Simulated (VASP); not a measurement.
# Ti in VASP: single point with PBE+D3(BJ)

Aim: the single point of Ti with PBE+D3(BJ).

Program: VASP 6.6.1. These are calculated values, not measurements. Logs are shortened: lines on timing, memory, paths and dates and some standing lists are left out, and cuts for length are marked.

### Step 1. The cell of the first run

The cell holds a slab with vacuum, 3 atoms: a = 2.894 Å, b = 2.894 Å, c = 28.477 Å, α = 90.00°, β = 90.00°, γ = 120.00°.

### Step 2. Single point, PBE+D3(BJ)

Input file INCAR:

```
ALGO = Normal
DIPOL = 0.5 0.5 0.323
EDIFF = 1E-6
ENCUT = 400
GGA = PE
GGA_COMPAT = False
IDIPOL = 3
ISIF = 2
ISMEAR = 1
IVDW = 12
LASPH = True
LCHARG = False
LDIPOL = True
LREAL = False
LWAVE = False
NBANDS = 25
NELM = 120
NELMDL = -8
PREC = Accurate
SIGMA = 0.1
```

Input file KPOINTS:

```
k-points
0
Gamma
  15 15 1
```

Input file POSCAR:

```
Ti
1.0
    2.8939869543      0.0000000000      0.0000000000
   -1.4469934771      2.5062662207      0.0000000000
    0.0000000000      0.0000000000     28.4769216780
Ti
3
Direct
    0.6666666667      0.3333333333      0.2458130861
    0.3333333333      0.6666666667      0.3213260142
    0.6666666667      0.3333333333      0.4029752599
```

Potentials or basis: VASP PAW PBE potentials, release 64 (Ti_sv).

Command:

```bash
> cat potpaw_PBE.64/Ti_sv/POTCAR > POTCAR
> mpirun -np 1 vasp_std > vasp.out
```

OUTCAR:

```text
EDIFF = 1E-6
   ENCUT = 400
   GGA = PE
   ISIF = 2
   ISMEAR = 1
   IVDW = 12
   LASPH = True
   LREAL = False
   NELM = 120
   NELMDL = -8
   PREC = Accurate
 IVDW          = 12

 ion  position               nearest neighbor table
   1  0.667  0.333  0.246-   2 2.72   2 2.72   2 2.72
   2  0.333  0.667  0.321-   1 2.72   1 2.72   1 2.72   3 2.86   3 2.86   3 2.86
   3  0.667  0.333  0.403-   2 2.86   2 2.86   2 2.86

  LATTYP: Found a hexagonal cell.
 ALAT       =     2.8939869543
 C/A-ratio  =     9.8400311154

  Lattice vectors:

 A1 = (   2.8939869543,   0.0000000000,   0.0000000000)
 A2 = (  -1.4469934771,   2.5062662207,   0.0000000000)
 A3 = (   0.0000000000,   0.0000000000,  28.4769216780)

Analysis of symmetry for initial positions (statically):
=====================================================================
 Subroutine PRICEL returns:
 Original cell was already a primitive cell.

 Routine SETGRP: Setting up the symmetry group for a
 hexagonal supercell.

 Subroutine GETGRP returns: Found  6 space group operations
 (whereof  6 operations were pure point group operations)
 out of a pool of 24 trial point group operations.

The static configuration has the point symmetry C_3v.

Analysis of symmetry for dynamics (positions and initial velocities):
=====================================================================
 Subroutine PRICEL returns:
 Original cell was already a primitive cell.

 Routine SETGRP: Setting up the symmetry group for a
 hexagonal supercell.

 Subroutine GETGRP returns: Found  6 space group operations
 (whereof  6 operations were pure point group operations)
 out of a pool of 24 trial point group operations.

The dynamic configuration has the point symmetry C_3v.

 Subroutine INISYM returns: Found  6 space group operations
 (whereof  6 operations are pure point group operations),
 and found     1 'primitive' translations

----------------------------------------------------------------------------------------

                                     Primitive cell

  volume of cell :     206.5460

  direct lattice vectors                    reciprocal lattice vectors
     2.893986954  0.000000000  0.000000000     0.345544059  0.199499956  0.000000000
    -1.446993477  2.506266221  0.000000000     0.000000000  0.398999911  0.000000000
     0.000000000  0.000000000 28.476921678     0.000000000  0.000000000  0.035116155

  length of vectors
     2.893986954  2.893986954 28.476921678     0.398999911  0.398999911  0.035116155

  position of ions in fractional coordinates (direct lattice)
     0.666666667  0.333333333  0.245813086
     0.333333333  0.666666667  0.321326014
     0.666666667  0.333333333  0.402975260

  ion indices of the primitive-cell ions
   primitive index   ion index
                 1           1
                 2           2
                 3           3

----------------------------------------------------------------------------------------

 KPOINTS: k-points

Automatic generation of k-mesh.
 Grid dimensions read from file:
 generate k-points for:   15   15    1

 Generating k-lattice:

  Cartesian coordinates                     Fractional coordinates (reciprocal lattice)
     0.023036271  0.013299997  0.000000000     0.066666667 -0.000000000  0.000000000
     0.000000000  0.026599994  0.000000000     0.000000000  0.066666667  0.000000000
     0.000000000  0.000000000  0.035116155     0.000000000  0.000000000  1.000000000

  Length of vectors
     0.026599994  0.026599994  0.035116155

  Shift w.r.t. Gamma in fractional coordinates (k-lattice)
     0.000000000  0.000000000  0.000000000

 Subroutine IBZKPT returns following result:
 ===========================================

 Found     27 irreducible k-points:

 Following reciprocal coordinates:
            Coordinates               Weight
  0.000000  0.000000  0.000000      1.000000
  0.066667  0.000000  0.000000      6.000000
  0.133333  0.000000  0.000000      6.000000
  0.200000 -0.000000  0.000000      6.000000
  0.266667  0.000000  0.000000      6.000000
  0.333333  0.000000  0.000000      6.000000
[... 16 lines left out ...]
  0.333333  0.200000  0.000000     12.000000
  0.400000  0.200000  0.000000      6.000000
 [... further k-points ...]
   k-points           NKPTS =     27   k-points in BZ     NKDIM =     27   number of bands    NBANDS=     25
   number of dos      NEDOS =    301   number of ions     NIONS =      3
   total plane-waves  NPLWV =  76800
   dimension x,y,z NGX =    20 NGY =   20 NGZ =  192
   dimension x,y,z NGXF=    40 NGYF=   40 NGZF=  384
   ions per type =               3
   NGX,Y,Z   is equivalent  to a cutoff of  11.49, 11.49, 11.21 a.u.
   NGXF,Y,Z  is equivalent  to a cutoff of  22.98, 22.98, 22.42 a.u.
 SYSTEM =  unknown system
   PREC   = accura    normal or accurate (medium, high low for compatibility)
   ISTART =      0    job   : 0-new  1-cont  2-samecut
   ICHARG =      2    charge: 1-file 2-atom 10-const
   ISPIN  =      1    spin polarized calculation?
   LNONCOLLINEAR =      F non collinear calculations
   LSORBIT =      F    spin-orbit coupling
   LASPH  =      T    aspherical Exc in radial PAW
   ENCUT  =  400.0 eV  29.40 Ry    5.42 a.u.   4.72  4.72 46.44*2*pi/ulx,y,z
   NELM   =    120;   NELMIN=  2; NELMDL= -8     # of ELM steps
   EDIFF  = 0.1E-05   stopping-criterion for ELM
   LREAL  =      F    real-space projection
   EDIFFG = 0.1E-04   stopping-criterion for IOM
   NSW    =      0    number of steps for IOM
   IBRION =     -1    ionic relax: 0-MD 1-quasi-New 2-CG
   NFREE  =      0    steps in history (QN), initial steepest desc. (CG)
   ISIF   =      2    stress and relaxation
   ISYM   =      2    0-nonsym 1-usesym 2-fastsym
   POTIM  = 0.5000    time-step for ionic-motion
   TEBEG  =    0.0;   TEEND  =   0.0 temperature during run
   PSTRESS=    0.0 pullay stress
   NELECT =      36.0000    total number of electrons
   NUPDOWN=      -1.0000    fix difference up-down
   EMIN   =  10.00;   EMAX   =-10.00  energy-range for DOS
   EFERMI =   0.00;   METHOD = LEGACY
   ISMEAR =     1;   SIGMA  =   0.10  broadening in eV -4-tet -1-fermi 0-gaus
   EFERMI_NEDOS =   21; number of points for ismear=-14 and -15
   IALGO  =     38    algorithm
   IMIX   =      4    mixing-type and parameters
     AMIX     =   0.40;   BMIX     =  1.00
     AMIX_MAG =   1.60;   BMIX_MAG =  1.00
  volume/ion in A,a.u.               =      68.85       464.61
  Fermi-wavevector in a.u.,A,eV,Ry     =   0.914471  1.728100 11.377977  0.836258
  Thomas-Fermi vector in A             =   2.039102
   LORBIT       =      0    0 simple, 1 ext, 2 COOP (PROOUT), +10 PAW based schemes
   GGA     = PE    functional components
   LHFCALC =     F    Hartree Fock is set to
   AEXX    =    0.0000 exact exchange contribution
   IVDW    =    12    specifies the selected vdW correction
   LEPSILON=     F    determine dielectric tensor
   LRPA    =     F    only Hartree local field effects (RPA)
 non-spin polarized calculation
 Methfessel and Paxton  Order N= 1 SIGMA  =   0.10
  energy-cutoff  :      400.00
  volume of cell :      206.55
 maximum number of plane-waves:      3789
 NGX is ok and might be reduce to    20

 dipolmoment           0.000000      0.000000      0.003095 electrons x Angstroem

 number of electron      36.0000000 magnetization

 dipolmoment           0.000000      0.000000     -0.001483 electrons x Angstroem

 Free energy of the ion-electron system (eV)
  ---------------------------------------------------
  ext. energy  EPLUGINS =         0.00000000
  ---------------------------------------------------
  free energy    TOTEN  =       -21.61108829 eV

  energy without entropy =      -21.60726647  energy(sigma->0) =      -21.60981435

 E-fermi :  -1.1402     XC(G=0):  -3.5749

 val. band max:       -1.1432541522   @ k =   0.2667   0.0000   0.0000
 cond. band min:      -1.1384559892   @ k =   0.2000   0.0667   0.0000
 fundamental gap:      0.0047981630
 Fermi energy:        -1.1401732233

 k-point     1 :       0.0000    0.0000    0.0000
  band No.  band energies     occupation
      1     -57.9507      2.00000
      2     -57.8985      2.00000
      3     -57.6059      2.00000
      4     -34.4474      2.00000
      5     -34.2627      2.00000
      6     -33.8764      2.00000
[... 17 lines left out ...]
     24       0.0094     -0.00000
     25       0.0335     -0.00000

 k-point     2 :       0.0667    0.0000    0.0000
  band No.  band energies     occupation
      1     -57.9467      2.00000
      2     -57.8943      2.00000
      3     -57.6029      2.00000
      4     -34.4394      2.00000
      5     -34.2617      2.00000
      6     -33.9010      2.00000
[... 17 lines left out ...]
     24       0.0857     -0.00000
     25       0.0876     -0.00000

 k-point     3 :       0.1333    0.0000    0.0000
  band No.  band energies     occupation
      1     -57.9357      2.00000
      2     -57.8825      2.00000
      3     -57.5943      2.00000
      4     -34.4166      2.00000
      5     -34.2600      2.00000
      6     -33.9697      2.00000
[... 17 lines left out ...]
     24       0.0851     -0.00000
     25       0.3068     -0.00000

 k-point     4 :       0.2000   -0.0000    0.0000
  band No.  band energies     occupation
      1     -57.9194      2.00000
      2     -57.8648      2.00000
      3     -57.5816      2.00000
      4     -34.3837      2.00000
      5     -34.2614      2.00000
      6     -34.0675      2.00000
[... 17 lines left out ...]
     24       0.3273     -0.00000
     25       0.6553     -0.00000
[... 477 lines left out ...]
 k-point    22 :       0.2667    0.2000    0.0000
  band No.  band energies     occupation
      1     -57.8657      2.00000
      2     -57.8056      2.00000
      3     -57.5397      2.00000
      4     -34.3481      2.00000
      5     -34.3044      2.00000
      6     -34.2813      2.00000
[... 17 lines left out ...]
     24       1.1489      0.00000
     25       1.3394      0.00000

 k-point    23 :       0.3333    0.2000    0.0000
  band No.  band energies     occupation
      1     -57.8567      2.00000
      2     -57.7955      2.00000
      3     -57.5328      2.00000
      4     -34.3683      2.00000
      5     -34.3349      2.00000
      6     -34.2910      2.00000
[... 17 lines left out ...]
     24       1.4483      0.00000
     25       1.5957      0.00000

 k-point    24 :       0.4000    0.2000    0.0000
  band No.  band energies     occupation
      1     -57.8535      2.00000
      2     -57.7919      2.00000
      3     -57.5303      2.00000
      4     -34.3761      2.00000
      5     -34.3470      2.00000
      6     -34.2925      2.00000
[... 17 lines left out ...]
     24       1.5678      0.00000
     25       1.7517      0.00000

 [... further k-points ...]

------------------------ aborting loop because EDIFF is reached ----------------------------------------

 vacuum level on the upper side and lower side of the slab       (xc-potential included)        -0.026         0.010

 Edisp (eV)   -1.25481

 E8    (eV) :    -0.6239

  FORCE on cell =-STRESS in cart. coord.  units (eV):
  Direction    XX          YY          ZZ          XY          YZ          ZX
  --------------------------------------------------------------------------------------
  -------------------------------------------------------------------------------------
  Total      -1.54345    -1.54345    -0.55191    -0.00000     0.00000    -0.00000
  in kB     -11.97252   -11.97252    -4.28116    -0.00000     0.00000    -0.00000
  external pressure =       -9.41 kB  Pullay stress =        0.00 kB

 VOLUME and BASIS-vectors are now :
 -----------------------------------------------------------------------------
  energy-cutoff  :      400.00
  volume of cell :      206.55
      direct lattice vectors                 reciprocal lattice vectors
     2.893986954  0.000000000  0.000000000     0.345544059  0.199499956  0.000000000
    -1.446993477  2.506266221  0.000000000     0.000000000  0.398999911  0.000000000
     0.000000000  0.000000000 28.476921678     0.000000000  0.000000000  0.035116155

 POSITION                                       TOTAL-FORCE (eV/Angst)
 -----------------------------------------------------------------------------------
      1.44699      0.83542      7.00000        -0.000000      0.000000     -0.213065
     -0.00000      1.67084      9.15038         0.000000      0.000000      0.509789
      1.44699      0.83542     11.47549         0.000000     -0.000000     -0.296724
 -----------------------------------------------------------------------------------
    total drift:                                0.000000     -0.000000      0.000136

  FREE ENERGIE OF THE ION-ELECTRON SYSTEM (eV)
  ---------------------------------------------------
  free  energy   TOTEN  =       -22.8658997629 eV

  energy  without entropy=      -22.8620779429  energy(sigma->0) =      -22.86462582

 vacuum level on the upper side and lower side of the slab         3.281         3.318
```

Wall time 3.5 min (1 thread of Intel Xeon 8481C, shared host); peak memory 0.3 GiB.

What came out:

| Property | Result |
| --- | --- |
| Free energy | -22.8659 eV |
| Largest force | 0.510 eV/Å |
| Band gap on the k mesh | zero (bands 18 and 19 overlap by 0.97 eV) |
| Dispersion energy per atom | -0.418 eV |

Forces in eV/Å, atoms in the order of the input:
```
Ti   0.000  0.000 -0.213
Ti   0.000  0.000  0.510
Ti   0.000  0.000 -0.297
```
